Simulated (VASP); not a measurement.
# Ag12H3CF in VASP: single point with PBE+D3(BJ)

Aim: the single point of Ag12H3CF with PBE+D3(BJ).

Everything below comes from runs of VASP 6.6.1. Logs are shortened: lines on timing, memory, paths and dates and some standing lists are left out, and cuts for length are marked.

### 1 The cell of the first run

The cell holds a slab with vacuum, 17 atoms: a = 5.761 Å, b = 5.761 Å, c = 24.457 Å, α = 90.00°, β = 90.00°, γ = 120.00°.

### 2 Single point, PBE+D3(BJ)

The input, INCAR:

```
SYSTEM = Ag12H3CF
PREC = Accurate
ENCUT = 520
EDIFF = 1E-7
ISMEAR = 0
SIGMA = 0.1
LREAL = Auto
LASPH = .True.
NELM = 60
ALGO = Normal
ISIF = 2
LWAVE = .False.
LCHARG = .False.
LDIPOL = .True.
IDIPOL = 3
DIPOL = 0.5 0.5 0.493
GGA = PE
IVDW = 12
NBANDS = 87
```

The input, KPOINTS:

```
Automatic mesh
0
Gamma
  4 4 1
  0 0 0
```

The input, POSCAR:

```
Ag12H3CF
1.0
    5.7606628201      0.0000000000      0.0000000000
   -2.8803314101      4.9888803449      0.0000000000
    0.0000000000      0.0000000000     24.4565614965
Ag C F H
12 1 1 3
Direct
    0.3333333333      0.1666666667      0.3271105794
    0.3333333333      0.6666666667      0.3271105794
    0.8333333333      0.1666666667      0.3271105794
    0.8333333333      0.6666666667      0.3271105794
    0.6663005138      0.3329573808      0.4235849389
    0.6668187648      0.8330046922      0.4238907958
    0.1665755662      0.3325921051      0.4237699204
    0.1663763506      0.8332020297      0.4237824558
   -0.0006075466      0.4987000357      0.5197538462
   -0.0003810950     -0.0004299758      0.5209036652
    0.4997492840      0.4992007115      0.5205125122
    0.4999749400     -0.0004420250      0.5202039074
    0.0888794656      0.7590916828      0.6595886467
    0.0062284817      0.9463826994      0.6489809906
   -0.0519076393      0.5686575576      0.6396331134
    0.2911399540      0.8356541377      0.6426820744
    0.0888219202      0.7321571344      0.7040171864
```

Potentials or basis: VASP PAW PBE potentials, release 64 (Ag, C, F, H).

Launch:

```console
cat potpaw_PBE.64/Ag/POTCAR potpaw_PBE.64/C/POTCAR potpaw_PBE.64/F/POTCAR potpaw_PBE.64/H/POTCAR > POTCAR
mpirun -np 1 vasp_std > vasp.out
```

OUTCAR:

```text
SYSTEM = Ag12H3CF
   PREC = Accurate
   ENCUT = 520
   EDIFF = 1E-7
   ISMEAR = 0
   LREAL = Auto
   LASPH = .True.
   NELM = 60
   ISIF = 2
   GGA = PE
   IVDW = 12
 IVDW          = 12

 ion  position               nearest neighbor table
   1  0.333  0.167  0.327-   3 2.88   3 2.88   4 2.88   4 2.88   2 2.88   2 2.88   5 2.89   7 2.89
                             8 2.89
   2  0.333  0.667  0.327-   4 2.88   4 2.88   3 2.88   3 2.88   1 2.88   1 2.88   8 2.89   7 2.89
                             6 2.89
   3  0.833  0.167  0.327-   1 2.88   1 2.88   2 2.88   2 2.88   4 2.88   4 2.88   5 2.89   7 2.89
                             6 2.89
   4  0.833  0.667  0.327-   2 2.88   2 2.88   1 2.88   1 2.88   3 2.88   3 2.88   5 2.89   8 2.89
                             6 2.89
   5  0.666  0.333  0.424-   7 2.88   6 2.88   8 2.88   9 2.88   8 2.88   6 2.88   7 2.88   1 2.89
                             3 2.89   4 2.89  12 2.89  11 2.89
   6  0.667  0.833  0.424-   8 2.88   7 2.88   5 2.88   5 2.88   7 2.88   8 2.88  12 2.88  11 2.89
                             4 2.89   2 2.89   3 2.89  10 2.90
   7  0.167  0.333  0.424-   8 2.88   9 2.88   5 2.88   6 2.88   6 2.88   5 2.88   8 2.88   1 2.89
                             3 2.89  11 2.89   2 2.89  10 2.90
   8  0.166  0.833  0.424-   7 2.88   6 2.88   5 2.88   9 2.88   5 2.88   6 2.88   7 2.88  12 2.89
                             4 2.89   1 2.89   2 2.89  10 2.90
   9  0.999  0.499  0.520-  10 2.88  12 2.88   7 2.88  11 2.88   5 2.88   8 2.88  11 2.88  12 2.88
                            10 2.88
  10  1.000  1.000  0.521-   9 2.88  12 2.88  11 2.88  11 2.88  12 2.88   9 2.88   6 2.90   7 2.90
                             8 2.90
  11  0.500  0.499  0.521-  12 2.88  10 2.88   9 2.88   9 2.88  10 2.88  12 2.88   6 2.89   7 2.89
                             5 2.89
  12  0.500  1.000  0.520-   9 2.88  10 2.88  11 2.88  11 2.88  10 2.88   6 2.88   9 2.88   8 2.89
                             5 2.89
  13  0.089  0.759  0.660-  17 1.10  16 1.10  15 1.10  14 1.40
  14  0.006  0.946  0.649-  13 1.40
  15  0.948  0.569  0.640-  13 1.10
  16  0.291  0.836  0.643-  13 1.10
  17  0.089  0.732  0.704-  13 1.10

  LATTYP: Found a hexagonal cell.
 ALAT       =     5.7606628201
 C/A-ratio  =     4.2454422799

  Lattice vectors:

 A1 = (   5.7606628201,   0.0000000000,   0.0000000000)
 A2 = (  -2.8803314101,   4.9888803449,   0.0000000000)
 A3 = (   0.0000000000,   0.0000000000,  24.4565614965)

Analysis of symmetry for initial positions (statically):
=====================================================================
 Subroutine PRICEL returns:
 Original cell was already a primitive cell.

 Routine SETGRP: Setting up the symmetry group for a
 hexagonal supercell.

 Subroutine GETGRP returns: Found  1 space group operations
 (whereof  1 operations were pure point group operations)
 out of a pool of 24 trial point group operations.

The static configuration has the point symmetry C_1 .

Analysis of symmetry for dynamics (positions and initial velocities):
=====================================================================
 Subroutine PRICEL returns:
 Original cell was already a primitive cell.

 Routine SETGRP: Setting up the symmetry group for a
 hexagonal supercell.

 Subroutine GETGRP returns: Found  1 space group operations
 (whereof  1 operations were pure point group operations)
 out of a pool of 24 trial point group operations.

The dynamic configuration has the point symmetry C_1 .

 Subroutine INISYM returns: Found  1 space group operations
 (whereof  1 operations are pure point group operations),
 and found     1 'primitive' translations

----------------------------------------------------------------------------------------

                                     Primitive cell

  volume of cell :     702.8634

  direct lattice vectors                    reciprocal lattice vectors
     5.760662820  0.000000000  0.000000000     0.173591135  0.100222889  0.000000000
    -2.880331410  4.988880345  0.000000000     0.000000000  0.200445778  0.000000000
     0.000000000  0.000000000 24.456561497     0.000000000  0.000000000  0.040888822

  length of vectors
     5.760662820  5.760662820 24.456561497     0.200445778  0.200445778  0.040888822

  position of ions in fractional coordinates (direct lattice)
[... 50 lines left out ...]
     0.000000000  0.050111444  0.000000000     0.000000000  0.250000000  0.000000000
     0.000000000  0.000000000  0.040888822     0.000000000  0.000000000  1.000000000

  Length of vectors
     0.050111444  0.050111444  0.040888822

  Shift w.r.t. Gamma in fractional coordinates (k-lattice)
     0.000000000  0.000000000  0.000000000

 Subroutine IBZKPT returns following result:
 ===========================================

 Found     10 irreducible k-points:

 Following reciprocal coordinates:
            Coordinates               Weight
  0.000000  0.000000  0.000000      1.000000
  0.250000  0.000000  0.000000      2.000000
  0.000000  0.250000  0.000000      2.000000
 -0.250000  0.250000  0.000000      2.000000
  0.500000  0.000000  0.000000      1.000000
  0.000000  0.500000  0.000000      1.000000
  0.500000  0.500000  0.000000      1.000000
  0.250000  0.250000  0.000000      2.000000
 -0.250000  0.500000  0.000000      2.000000
  0.500000  0.250000  0.000000      2.000000
   k-points           NKPTS =     10   k-points in BZ     NKDIM =     10   number of bands    NBANDS=     87
   number of dos      NEDOS =    301   number of ions     NIONS =     17
   total plane-waves  NPLWV = 442368
   dimension x,y,z NGX =    48 NGY =   48 NGZ =  192
   dimension x,y,z NGXF=    96 NGYF=   96 NGZF=  384
   ions per type =              12   1   1   3
   NGX,Y,Z   is equivalent  to a cutoff of  13.85, 13.85, 13.05 a.u.
   NGXF,Y,Z  is equivalent  to a cutoff of  27.70, 27.70, 26.10 a.u.
 SYSTEM =  Ag12H3CF
   PREC   = accura    normal or accurate (medium, high low for compatibility)
   ISTART =      0    job   : 0-new  1-cont  2-samecut
   ICHARG =      2    charge: 1-file 2-atom 10-const
   ISPIN  =      1    spin polarized calculation?
   LNONCOLLINEAR =      F non collinear calculations
   LSORBIT =      F    spin-orbit coupling
   LASPH  =      T    aspherical Exc in radial PAW
   ENCUT  =  520.0 eV  38.22 Ry    6.18 a.u.  10.71 10.71 45.47*2*pi/ulx,y,z
   NELM   =     60;   NELMIN=  2; NELMDL= -5     # of ELM steps
   EDIFF  = 0.1E-06   stopping-criterion for ELM
   LREAL  =      T    real-space projection
   EDIFFG = 0.1E-05   stopping-criterion for IOM
   NSW    =      0    number of steps for IOM
   IBRION =     -1    ionic relax: 0-MD 1-quasi-New 2-CG
   NFREE  =      0    steps in history (QN), initial steepest desc. (CG)
   ISIF   =      2    stress and relaxation
   ISYM   =      2    0-nonsym 1-usesym 2-fastsym
   POTIM  = 0.5000    time-step for ionic-motion
   TEBEG  =    0.0;   TEEND  =   0.0 temperature during run
   PSTRESS=    0.0 pullay stress
   NELECT =     146.0000    total number of electrons
   NUPDOWN=      -1.0000    fix difference up-down
   EMIN   =  10.00;   EMAX   =-10.00  energy-range for DOS
   EFERMI =   0.00;   METHOD = LEGACY
   ISMEAR =     0;   SIGMA  =   0.10  broadening in eV -4-tet -1-fermi 0-gaus
   EFERMI_NEDOS =   21; number of points for ismear=-14 and -15
   IALGO  =     38    algorithm
   IMIX   =      4    mixing-type and parameters
     AMIX     =   0.40;   BMIX     =  1.00
     AMIX_MAG =   1.60;   BMIX_MAG =  1.00
  volume/ion in A,a.u.               =      41.34       279.01
  Fermi-wavevector in a.u.,A,eV,Ry     =   0.969547  1.832178 12.789764  0.940021
  Thomas-Fermi vector in A             =   2.099608
   LORBIT       =      0    0 simple, 1 ext, 2 COOP (PROOUT), +10 PAW based schemes
   GGA     = PE    functional components
   LHFCALC =     F    Hartree Fock is set to
   AEXX    =    0.0000 exact exchange contribution
   IVDW    =    12    specifies the selected vdW correction
   LEPSILON=     F    determine dielectric tensor
   LRPA    =     F    only Hartree local field effects (RPA)
 non-spin polarized calculation
 Gauss-broadening in eV      SIGMA  =   0.10
  energy-cutoff  :      520.00
  volume of cell :      702.86
 maximum number of plane-waves:     19039
 NGX is ok and might be reduce to    48

 dipolmoment           0.000000      0.000000      0.170698 electrons x Angstroem

 number of electron     145.9999990 magnetization

 dipolmoment           0.000000      0.000000     -0.103581 electrons x Angstroem

 Free energy of the ion-electron system (eV)
  ---------------------------------------------------
  ext. energy  EPLUGINS =         0.00000000
  ---------------------------------------------------
  free energy    TOTEN  =       -53.67157977 eV

  energy without entropy =      -53.60233703  energy(sigma->0) =      -53.63695840

 E-fermi :  -0.2679     XC(G=0):  -4.7884

 val. band max:       -0.2998108667   @ k =   0.2500   0.2500   0.0000
 cond. band min:      -0.2609600411   @ k =  -0.2500   0.2500   0.0000
 fundamental gap:      0.0388508256
 Fermi energy:        -0.2679040472

 k-point     1 :       0.0000    0.0000    0.0000
  band No.  band energies     occupation
      1     -25.9359      2.00000
      2     -13.3933      2.00000
      3      -8.1465      2.00000
      4      -7.8351      2.00000
      5      -7.6912      2.00000
      6      -7.4057      2.00000
[... 869 lines left out ...]
     84       4.6398      0.00000
     85       4.7230      0.00000
 [bands above 85 left out]

------------------------ aborting loop because EDIFF is reached ----------------------------------------

 vacuum level on the upper side and lower side of the slab       (xc-potential included)        -0.352         0.264

 Edisp (eV)   -5.13834

 E8    (eV) :    -2.3018

  FORCE on cell =-STRESS in cart. coord.  units (eV):
  Direction    XX          YY          ZZ          XY          YZ          ZX
  --------------------------------------------------------------------------------------
  -------------------------------------------------------------------------------------
  Total      -2.73134    -2.75880    -0.27531    -0.17124    -0.02029     0.05907
  in kB      -6.22609    -6.28869    -0.62758    -0.39034    -0.04624     0.13465
  external pressure =       -4.38 kB  Pullay stress =        0.00 kB

 VOLUME and BASIS-vectors are now :
 -----------------------------------------------------------------------------
  energy-cutoff  :      520.00
  volume of cell :      702.86
      direct lattice vectors                 reciprocal lattice vectors
     5.760662820  0.000000000  0.000000000     0.173591135  0.100222889  0.000000000
    -2.880331410  4.988880345  0.000000000     0.000000000  0.200445778  0.000000000
     0.000000000  0.000000000 24.456561497     0.000000000  0.000000000  0.040888822

 POSITION                                       TOTAL-FORCE (eV/Angst)
 -----------------------------------------------------------------------------------
      1.44017      0.83148      8.00000         0.000998     -0.000143     -0.002724
     -0.00000      3.32592      8.00000         0.003900      0.000448      0.015570
      4.32050      0.83148      8.00000        -0.000069     -0.003850      0.002976
      2.88033      3.32592      8.00000        -0.002955     -0.000087      0.000913
      2.87930      1.66108     10.35943         0.001599      0.001569      0.001844
      1.44199      4.15576     10.36691         0.000263      0.000800     -0.002678
[... 9 lines left out ...]
     -0.72980      4.16898     15.71779        -0.012635     -0.006476      0.007411
     -1.59718      3.65264     17.21784         0.008174     -0.001920      0.025502
 -----------------------------------------------------------------------------------
    total drift:                               -0.004313     -0.002619     -0.005465

  FREE ENERGIE OF THE ION-ELECTRON SYSTEM (eV)
  ---------------------------------------------------
  free  energy   TOTEN  =       -58.8099219497 eV

  energy  without entropy=      -58.7406792126  energy(sigma->0) =      -58.77530058

 vacuum level on the upper side and lower side of the slab         3.582         4.221
```

It took 17 min on 1 thread of Intel Xeon 6975P-C (Granite Rapids), shared host; peak memory 1.1 GiB.

What came out:

```
Free energy                : -58.8099 eV
Largest force              : 0.269 eV/Å
Band gap on the k mesh     : zero (bands 73 and 74 overlap by 0.42 eV)
Dispersion energy per atom : -0.302 eV
```

Forces on the atoms (eV/Å):
```
Ag   0.001  0.000 -0.003
Ag   0.004  0.000  0.016
Ag   0.000 -0.004  0.003
Ag  -0.003  0.000  0.001
Ag   0.002  0.002  0.002
Ag   0.000  0.001 -0.003
Ag  -0.001  0.000  0.000
Ag  -0.001  0.000  0.001
Ag   0.001  0.000 -0.006
Ag  -0.001  0.001 -0.002
Ag   0.001 -0.001 -0.005
Ag   0.001  0.000 -0.003
C    0.197 -0.170  0.027
F   -0.197  0.175 -0.055
H    0.001  0.005 -0.005
H   -0.013 -0.006  0.007
H    0.008 -0.002  0.026
```

Levels at points of the mesh, in eV from the Fermi level:
```csv
k point,band 71,band 72,band 73,band 74,band 75,band 76
"(0.00, 0.00, 0.00)",0.37,0.38,0.38,0.43,1.32,1.33
"(0.50, 0.00, 0.00)",-2.28,-0.10,-0.10,0.27,0.34,1.21
"(0.00, 0.50, 0.00)",-2.29,-0.10,-0.10,0.28,0.33,1.22
"(0.50, 0.50, 0.00)",-2.29,-0.10,-0.10,0.28,0.32,1.21
```

The gap in the log of VASP goes by the Fermi energy; the results here count the filled bands.